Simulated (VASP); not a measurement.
# HoMoN2 (P4/mmm) in VASP: further runs, part 2 of 2

VASP 6.6.1.

## Step 3: Single point, PBE, collinear spin

This run uses another cell than the first one, of 10.91 Å³/atom.

The input, INCAR:

```
ALGO     = Normal         # electronic algorithm
EDIFF    = 1E-6           # SCF threshold, eV
ENCUT    = 600            # plane-wave cutoff, eV
GGA      = PE             # functional
GGA_COMPAT= False        
ISIF     = 2              # what is computed and relaxed
ISMEAR   = 0              # smearing method
ISPIN    = 2              # spin polarisation
LASPH    = True           # aspherical terms in the spheres
LCHARG   = False          # write CHGCAR
LMAXMIX  = 6              # l up to which the mixer works
LORBIT   = 11             # projections on sites
LREAL    = False          # projectors in reciprocal space
LWAVE    = False          # write WAVECAR
MAGMOM   = 0 1 0 0        # initial moments
NBANDS   = 28             # bands
NELM     = 200            # most SCF steps
PREC     = Accurate       # precision mode
SIGMA    = 0.15           # smearing width, eV
```

The input, KPOINTS:

```
k-points
0
Gamma
  5 5 2
```

The input, POSCAR:

```
HoMoN2
1.0
    2.7611095139      0.0000000000      0.0000000000
    0.0000000000      2.7611095139      0.0000000000
    0.0000000000      0.0000000000      5.7240977633
Ho Mo N
1 1 2
Direct
    0.5000000000      0.5000000000      0.5000000000
    0.5000000000      0.5000000000      0.0000000000
    0.0000000000      0.0000000000      0.7799771684
    0.0000000000      0.0000000000      0.2200228316
```

Potentials or basis: VASP PAW PBE potentials, release 64 (Ho_3, Mo_sv, N), 4f in core.

Command:

```sh
> cat potpaw_PBE.64/Ho_3/POTCAR potpaw_PBE.64/Mo_sv/POTCAR potpaw_PBE.64/N/POTCAR > POTCAR
> mpirun -np 1 vasp_std > vasp.out
```

OUTCAR:

```text
EDIFF = 1E-6
   ENCUT = 600
   GGA = PE
   ISIF = 2
   ISMEAR = 0
   ISPIN = 2
   LASPH = True
   LORBIT = 11
   LREAL = False
   NELM = 200
   PREC = Accurate

 ion  position               nearest neighbor table
   1  0.500  0.500  0.500-   3 2.53   4 2.53   3 2.53   4 2.53   3 2.53   4 2.53   3 2.53   4 2.53
                             2 2.86   2 2.86
   2  0.500  0.500  0.000-   3 2.32   4 2.32   3 2.32   4 2.32   3 2.32   4 2.32   3 2.32   4 2.32
                             1 2.86   1 2.86
[... 965 lines left out ...]
  volume of cell :       43.64
      direct lattice vectors                 reciprocal lattice vectors
     2.761109514  0.000000000  0.000000000     0.362173248  0.000000000  0.000000000
     0.000000000  2.761109514  0.000000000     0.000000000  0.362173248  0.000000000
     0.000000000  0.000000000  5.724097763     0.000000000  0.000000000  0.174700021

 POSITION                                       TOTAL-FORCE (eV/Angst)
 -----------------------------------------------------------------------------------
      1.38055      1.38055      2.86205         0.000000      0.000000      0.000000
      1.38055      1.38055      0.00000         0.000000      0.000000      0.000000
      0.00000      0.00000      4.46467         0.000000     -0.000000     -0.009650
      0.00000      0.00000      1.25943        -0.000000     -0.000000      0.009650
 -----------------------------------------------------------------------------------
    total drift:                                0.000000     -0.000000     -0.000000

  FREE ENERGIE OF THE ION-ELECTRON SYSTEM (eV)
  ---------------------------------------------------
  free  energy   TOTEN  =       -33.4654886730 eV

  energy  without entropy=      -33.4558527285  energy(sigma->0) =      -33.46067070

 total charge

# of ion       s       p       d       tot
------------------------------------------
    1        0.415   6.896   1.843   9.154
    2        2.271   6.183   3.891  12.345
    3        1.241   2.397   0.000   3.638
    4        1.241   2.397   0.000   3.638
--------------------------------------------------
tot          5.168  17.873   5.734  28.774

 magnetization (x)

# of ion       s       p       d       tot
------------------------------------------
    1       -0.000   0.000   0.000   0.000
    2       -0.000  -0.000  -0.000  -0.000
    3        0.000  -0.000   0.000  -0.000
    4        0.000  -0.000   0.000  -0.000
--------------------------------------------------
tot          0.000  -0.000   0.000  -0.000
```

OSZICAR:

```text
N       E                     dE             d eps       ncg     rms          rms(c)
DAV:   1     0.292448252932E+03    0.29245E+03   -0.18450E+04  1616   0.141E+03
DAV:   2    -0.221578936839E+02   -0.31461E+03   -0.29323E+03  1960   0.450E+02
DAV:   3    -0.392165886992E+02   -0.17059E+02   -0.16413E+02  2132   0.108E+02
DAV:   4    -0.394518455079E+02   -0.23526E+00   -0.23361E+00  1944   0.105E+01
DAV:   5    -0.394528990594E+02   -0.10536E-02   -0.10531E-02  1708   0.693E-01    0.405E+01
DAV:   6    -0.354496770127E+02    0.40032E+01   -0.21998E+01  1796   0.322E+01    0.196E+01
DAV:   7    -0.340486356683E+02    0.14010E+01   -0.78866E+00  1804   0.226E+01    0.173E+01
DAV:   8    -0.335094898760E+02    0.53915E+00   -0.14258E+00  1872   0.869E+00    0.364E+00
DAV:   9    -0.334706545885E+02    0.38835E-01   -0.12780E-01  2048   0.288E+00    0.169E+00
DAV:  10    -0.334657282153E+02    0.49264E-02   -0.98415E-03  1864   0.878E-01    0.648E-01
DAV:  11    -0.334657171139E+02    0.11101E-04   -0.17303E-03  2052   0.306E-01    0.237E-01
DAV:  12    -0.334654938485E+02    0.22327E-03   -0.55828E-04  1832   0.190E-01    0.601E-02
DAV:  13    -0.334654890163E+02    0.48322E-05   -0.67216E-05  1820   0.588E-02    0.149E-02
DAV:  14    -0.334654886730E+02    0.34336E-06   -0.33397E-06  1532   0.133E-02
   1 F= -.33465489E+02 E0= -.33460671E+02  d E =-.963594E-02  mag=    -0.0002
```

stdout:

```text
POSCAR found type information on POSCAR HoMoN
 POSCAR found :  3 types and       4 ions
 scaLAPACK will be used
 LDA part: xc-table for (Slater+PW92), standard interpolation
 POSCAR, INCAR and KPOINTS ok, starting setup
 FFT: planning ... GRIDC
 FFT: planning ... GRID_SOFT
 FFT: planning ... GRID
 WAVECAR not read
 entering main loop
```

It took 16 s on 1 thread of Intel Xeon 6975P-C (Granite Rapids), shared host; peak memory 0.2 GiB.

What came out:

| Item | Value |
| --- | --- |
| Free energy | -33.4655 eV |
| Pressure | 1.0 GPa |
| Largest force | 0.010 eV/Å |
| Net moment | 0.00 μB per cell |
| Valence electrons inside the program's atomic spheres | Ho 9.15; Mo 12.35; N 3.64 |

Forces in eV/Å, atoms in the order of the input:
```
Ho   0.000  0.000  0.000
Mo   0.000  0.000  0.000
N    0.000  0.000 -0.010
N    0.000  0.000  0.010
```

Stress tensor (GPa, compression positive):
```
1.10 0.00 0.00
0.00 1.10 0.00
0.00 0.00 0.71
```

Caveat: the k points lie up to 0.55 Å⁻¹ apart; the magnetic or orbital state may not be the lowest; the moments typed at the start vanished in this run; spin-orbit coupling is left out, which moves the levels of the heavy elements; the 4f electrons are frozen in the core, so they carry no moment and show no levels. With open d or f shells a metallic result of PBE can be an artefact of self-interaction; +U or a hybrid may open a gap.

## Step 4: Single point, PBE, collinear spin

This run uses another cell than the first one, of 11.99 Å³/atom.

The input, INCAR:

```
SYSTEM = HoMoN2
PREC     = Accurate       ! precision mode
ENCUT    = 600            ! plane-wave cutoff, eV
EDIFF    = 1E-6           ! SCF threshold, eV
ISMEAR   = 0              ! smearing method
SIGMA    = 0.15           ! smearing width, eV
LREAL    = .False.        ! projectors in reciprocal space
LASPH    = .True.         ! aspherical terms in the spheres
NELM     = 200            ! most SCF steps
ALGO     = Normal         ! electronic algorithm
ISIF     = 2              ! what is computed and relaxed
LWAVE    = .False.        ! write WAVECAR
LCHARG   = .False.        ! write CHGCAR
ISPIN    = 2              ! spin polarisation
MAGMOM   = 0 1 0 0        ! initial moments
LORBIT   = 11             ! projections on sites
LMAXMIX  = 6              ! l up to which the mixer works
GGA      = PE             ! functional
NBANDS   = 28             ! bands
GGA_COMPAT= .False.
```

The input, KPOINTS:

```
Automatic mesh
0
Gamma
  4 4 3
  0 0 0
```

The input, POSCAR:

```
HoMoN2
1.0
    3.2333265512      0.0000000000      0.0000000000
    0.0000000000      3.2333265512      0.0000000000
    0.0000000000      0.0000000000      4.5862610988
Ho Mo N
1 1 2
Direct
    0.0000000000      0.0000000000      0.0000000000
    0.5000000000      0.5000000000      0.5000000000
    0.5000000000      0.5000000000      0.0000000000
    0.0000000000      0.0000000000      0.5000000000
```

Potentials or basis: VASP PAW PBE potentials, release 64 (Ho_3, Mo_sv, N), 4f in core.

Command:

```sh
> cat potpaw_PBE.64/Ho_3/POTCAR potpaw_PBE.64/Mo_sv/POTCAR potpaw_PBE.64/N/POTCAR > POTCAR
> mpirun -np 1 vasp_std > vasp.out
```

OUTCAR:

```text
SYSTEM = HoMoN2
   PREC = Accurate
   ENCUT = 600
   EDIFF = 1E-6
   ISMEAR = 0
   LREAL = .False.
   LASPH = .True.
   NELM = 200
   ISIF = 2
   ISPIN = 2
   LORBIT = 11
   GGA = PE

 ion  position               nearest neighbor table
   1  0.000  0.000  0.000-   3 2.29   3 2.29   3 2.29   3 2.29   4 2.29   4 2.29   2 3.24   2 3.24
                             2 3.24   2 3.24   2 3.24   2 3.24   2 3.24   2 3.24
   2  0.500  0.500  0.500-   4 2.29   4 2.29   4 2.29   4 2.29   3 2.29   3 2.29   1 3.24   1 3.24
                             1 3.24   1 3.24   1 3.24   1 3.24   1 3.24   1 3.24
   3  0.500  0.500  0.000-   1 2.29   1 2.29   1 2.29   1 2.29   2 2.29   2 2.29
   4  0.000  0.000  0.500-   2 2.29   2 2.29   2 2.29   2 2.29   1 2.29   1 2.29

  LATTYP: Found a simple tetragonal cell.
 ALAT       =     3.2333265512
 C/A-ratio  =     1.4184342429

[... 962 lines left out ...]

 POSITION                                       TOTAL-FORCE (eV/Angst)
 -----------------------------------------------------------------------------------
      0.00000      0.00000      0.00000         0.000000      0.000000      0.000000
      1.61666      1.61666      2.29313         0.000000      0.000000      0.000000
      1.61666      1.61666      0.00000         0.000000      0.000000      0.000000
      0.00000      0.00000      2.29313         0.000000      0.000000      0.000000
 -----------------------------------------------------------------------------------
    total drift:                                0.000000      0.000000      0.000000

  FREE ENERGIE OF THE ION-ELECTRON SYSTEM (eV)
  ---------------------------------------------------
  free  energy   TOTEN  =       -35.1236339374 eV

  energy  without entropy=      -35.0831178981  energy(sigma->0) =      -35.10337592

 total charge

# of ion       s       p       d       tot
------------------------------------------
    1        0.431   7.265   1.767   9.463
    2        2.226   6.151   3.761  12.138
    3        1.241   2.478   0.000   3.719
    4        1.238   2.405   0.000   3.642
--------------------------------------------------
tot          5.136  18.299   5.528  28.963

 magnetization (x)

# of ion       s       p       d       tot
------------------------------------------
    1       -0.000  -0.000  -0.000  -0.001
    2       -0.000  -0.001  -0.056  -0.056
    3        0.000  -0.002   0.000  -0.002
    4       -0.000  -0.016   0.000  -0.016
--------------------------------------------------
tot         -0.001  -0.019  -0.056  -0.075
```

It took 25 s on 1 thread of Intel Xeon 6975P-C (Granite Rapids), shared host; peak memory 0.22 GiB.

What came out:

- Free energy: -35.1236 eV
- Pressure: 1.4 GPa
- Net moment: -0.08 μB per cell
- Site moments: Ho -0.00; Mo -0.06; N -0.00, -0.02 μB
- Valence electrons inside the program's atomic spheres: Ho 9.46; Mo 12.14; N 3.72, 3.64

Caveat: the k points lie up to 0.49 Å⁻¹ apart; the magnetic or orbital state may not be the lowest; spin-orbit coupling is left out, which moves the levels of the heavy elements; the 4f electrons are frozen in the core, so they carry no moment and show no levels. With open d or f shells a metallic result of PBE can be an artefact of self-interaction; +U or a hybrid may open a gap.

## Step 5: Single point, PBE, collinear spin

This run uses another cell than the first one, of 12.01 Å³/atom.

The input, INCAR:

```
SYSTEM = HoMoN2
ALGO = Normal ; EDIFF = 1E-6
ENCUT = 600 ; GGA = PE
GGA_COMPAT = .False. ; ISIF = 2
ISMEAR = 0 ; ISPIN = 2
LASPH = .True. ; LCHARG = .True.
LELF = .True. ; LMAXMIX = 6
LORBIT = 11 ; LREAL = .False.
LVHAR = .True. ; LWAVE = .False.
MAGMOM = 0 1 0 0 ; NBANDS = 28
NELM = 200 ; PREC = Accurate
SIGMA = 0.15
```

The input, KPOINTS:

```
k-points
0
Gamma
  4 4 3
  0 0 0
```

The input, POSCAR:

```
HoMoN2
1.0
    3.2352242578      0.0000000000      0.0000000000
    0.0000000000      3.2352242578      0.0000000000
    0.0000000000      0.0000000000      4.5892949676
Ho Mo N
1 1 2
Direct
    0.5000000000      0.5000000000      0.5000000000
    0.0000000000      0.0000000000      0.0000000000
    0.0000000000      0.0000000000      0.5000000000
    0.5000000000      0.5000000000      0.0000000000
```

Potentials or basis: VASP PAW PBE potentials, release 64 (Ho_3, Mo_sv, N), 4f in core.

Command:

```sh
> cat potpaw_PBE.64/Ho_3/POTCAR potpaw_PBE.64/Mo_sv/POTCAR potpaw_PBE.64/N/POTCAR > POTCAR
> mpirun -np 1 vasp_std > vasp.out
```

OUTCAR:

```text
SYSTEM = HoMoN2
   EDIFF = 1E-6
   ENCUT = 600
   GGA = PE
   ISIF = 2
   ISMEAR = 0
   ISPIN = 2
   LASPH = .True.
   LORBIT = 11
   LREAL = .False.
   NELM = 200
   PREC = Accurate

 ion  position               nearest neighbor table
   1  0.500  0.500  0.500-   3 2.29   3 2.29   3 2.29   3 2.29   4 2.29   4 2.29   2 3.24   2 3.24
                             2 3.24   2 3.24   2 3.24   2 3.24   2 3.24   2 3.24
   2  0.000  0.000  0.000-   4 2.29   4 2.29   4 2.29   4 2.29   3 2.29   3 2.29   1 3.24   1 3.24
                             1 3.24   1 3.24   1 3.24   1 3.24   1 3.24   1 3.24
   3  0.000  0.000  0.500-   1 2.29   1 2.29   1 2.29   1 2.29   2 2.29   2 2.29
[... 967 lines left out ...]
     0.000000000  0.000000000  4.589294968     0.000000000  0.000000000  0.217898393

 POSITION                                       TOTAL-FORCE (eV/Angst)
 -----------------------------------------------------------------------------------
      1.61761      1.61761      2.29465         0.000000      0.000000      0.000000
      0.00000      0.00000      0.00000         0.000000      0.000000      0.000000
      0.00000      0.00000      2.29465         0.000000      0.000000      0.000000
      1.61761      1.61761      0.00000         0.000000      0.000000      0.000000
 -----------------------------------------------------------------------------------
    total drift:                               -0.000000      0.000000     -0.000000

  FREE ENERGIE OF THE ION-ELECTRON SYSTEM (eV)
  ---------------------------------------------------
  free  energy   TOTEN  =       -35.1243858800 eV

  energy  without entropy=      -35.0839499383  energy(sigma->0) =      -35.10416791

 total charge

# of ion       s       p       d       tot
------------------------------------------
    1        0.430   7.261   1.761   9.452
    2        2.226   6.150   3.759  12.135
    3        1.241   2.477   0.000   3.718
    4        1.238   2.404   0.000   3.641
--------------------------------------------------
tot          5.134  18.292   5.520  28.946

 magnetization (x)

# of ion       s       p       d       tot
------------------------------------------
    1       -0.000  -0.000  -0.000  -0.001
    2       -0.000  -0.001  -0.057  -0.058
    3        0.000  -0.002   0.000  -0.002
    4       -0.000  -0.016   0.000  -0.017
--------------------------------------------------
tot         -0.001  -0.019  -0.057  -0.077
```

OSZICAR:

```text
N       E                     dE             d eps       ncg     rms          rms(c)
DAV:   1     0.278186235314E+03    0.27819E+03   -0.16892E+04  1600   0.137E+03
DAV:   2    -0.246163165039E+02   -0.30280E+03   -0.28209E+03  1992   0.429E+02
DAV:   3    -0.428782713207E+02   -0.18262E+02   -0.17594E+02  2116   0.107E+02
DAV:   4    -0.431491464966E+02   -0.27088E+00   -0.26907E+00  1932   0.105E+01
DAV:   5    -0.431506429912E+02   -0.14965E-02   -0.14955E-02  1644   0.861E-01    0.475E+01
DAV:   6    -0.371912083942E+02    0.59594E+01   -0.30981E+01  1884   0.371E+01    0.252E+01
DAV:   7    -0.359600849972E+02    0.12311E+01   -0.17359E+01  1808   0.238E+01    0.235E+01
DAV:   8    -0.351422947642E+02    0.81779E+00   -0.25802E+00  1844   0.102E+01    0.371E+00
DAV:   9    -0.351319645889E+02    0.10330E-01   -0.11562E-01  2064   0.261E+00    0.173E+00
DAV:  10    -0.351244854582E+02    0.74791E-02   -0.16034E-02  1916   0.115E+00    0.934E-01
DAV:  11    -0.351246821479E+02   -0.19669E-03   -0.28255E-03  1876   0.380E-01    0.287E-01
DAV:  12    -0.351243678644E+02    0.31428E-03   -0.65861E-04  1864   0.203E-01    0.849E-02
DAV:  13    -0.351243745142E+02   -0.66498E-05   -0.79956E-05  2016   0.707E-02    0.224E-02
DAV:  14    -0.351243762044E+02   -0.16902E-05   -0.47913E-06  1548   0.153E-02    0.114E-02
DAV:  15    -0.351243799581E+02   -0.37538E-05   -0.30064E-06  1712   0.124E-02    0.944E-03
DAV:  16    -0.351243823789E+02   -0.24207E-05   -0.10654E-06  1060   0.794E-03    0.783E-03
DAV:  17    -0.351243854807E+02   -0.31018E-05   -0.24639E-06  1652   0.109E-02    0.818E-03
DAV:  18    -0.351243858800E+02   -0.39927E-06   -0.14033E-07   784   0.308E-03
   1 F= -.35124386E+02 E0= -.35104168E+02  d E =-.404359E-01  mag=    -0.0859
```

stdout:

```text
POSCAR found type information on POSCAR HoMoN
 POSCAR found :  3 types and       4 ions
 scaLAPACK will be used
 LDA part: xc-table for (Slater+PW92), standard interpolation
 POSCAR, INCAR and KPOINTS ok, starting setup
 FFT: planning ... GRIDC
 FFT: planning ... GRID_SOFT
 FFT: planning ... GRID
 WAVECAR not read
 entering main loop
```

It took 26 s on 1 thread of Intel Xeon 6975P-C (Granite Rapids), shared host; peak memory 0.22 GiB.

What came out:

```yaml
Free_energy: -35.1244 eV
Pressure: 1.0 GPa
Net_moment: -0.09 μB per cell
Site_moments: Ho -0.00; Mo -0.06; N -0.00, -0.02 μB
Valence_electrons_inside_the_program's_atomic_spheres: Ho 9.45; Mo 12.13; N 3.72, 3.64
```

Levels at points of the mesh, in eV from the Fermi level:
Spin up:
| k point | band 13 | band 14 | band 15 | band 16 | band 17 | band 18 | band 19 | band 20 | band 21 | band 22 |
| --- | --- | --- | --- | --- | --- | --- | --- | --- | --- | --- |
| (0.00, 0.00, 0.00) | -2.80 | -1.83 | -1.39 | -1.39 | -1.07 | -1.07 | -0.32 | 0.37 | 0.84 | 3.11 |
| (0.50, 0.00, 0.00) | -4.14 | -4.05 | -4.02 | -0.42 | 0.48 | 0.70 | 1.72 | 3.86 | 4.90 | 5.14 |
| (0.50, 0.50, 0.00) | -3.30 | -2.73 | -2.06 | -1.71 | -1.71 | 0.87 | 1.21 | 1.60 | 4.94 | 4.94 |
Spin down:
| k point | band 13 | band 14 | band 15 | band 16 | band 17 | band 18 | band 19 | band 20 | band 21 | band 22 |
| --- | --- | --- | --- | --- | --- | --- | --- | --- | --- | --- |
| (0.00, 0.00, 0.00) | -2.83 | -1.85 | -1.40 | -1.40 | -1.10 | -1.10 | -0.34 | 0.34 | 0.82 | 3.09 |
| (0.50, 0.00, 0.00) | -4.14 | -4.07 | -4.02 | -0.46 | 0.40 | 0.67 | 1.69 | 3.85 | 4.87 | 5.14 |
| (0.50, 0.50, 0.00) | -3.33 | -2.73 | -2.08 | -1.72 | -1.72 | 0.84 | 1.11 | 1.58 | 4.93 | 4.93 |

Caveat: the k points lie up to 0.49 Å⁻¹ apart; the magnetic or orbital state may not be the lowest; spin-orbit coupling is left out, which moves the levels of the heavy elements; the 4f electrons are frozen in the core, so they carry no moment and show no levels. With open d or f shells a metallic result of PBE can be an artefact of self-interaction; +U or a hybrid may open a gap.

## Step 6: Summary

```tsv
cell	k mesh	gap on the mesh (eV)	pressure (GPa)	moment (μB)
a = 3.978, b = 3.978, c = 3.242 Å, 4 atoms, atomic positions A	3 × 3 × 4	none	0.2	0.00
a = 2.761, b = 2.761, c = 5.724 Å, 4 atoms, atomic positions B	5 × 5 × 2	none	1.0	0.00
a = 3.233, b = 3.233, c = 4.586 Å, 4 atoms, atomic positions C	4 × 4 × 3	none	1.4	0.08
a = 3.235, b = 3.235, c = 4.589 Å, 4 atoms, atomic positions C	4 × 4 × 3	none	1.0	0.09
```

Alike in all rows: task single point; level PBE; potentials or basis VASP PAW PBE potentials, release 64 (Ho_3, Mo_sv, N), 4f in core; spin collinear; cutoff (eV) 600; smearing gaussian 0.15 eV.

Caveats: all runs use coarse meshes; the magnetic or orbital state may not be the lowest; spin-orbit coupling is left out, which moves the levels of the heavy elements; the 4f electrons are frozen in the core, so they carry no moment and show no levels; the moments typed at the start vanished in this run (at least some runs).

Absolute energies hang on the potentials; compare differences alone.
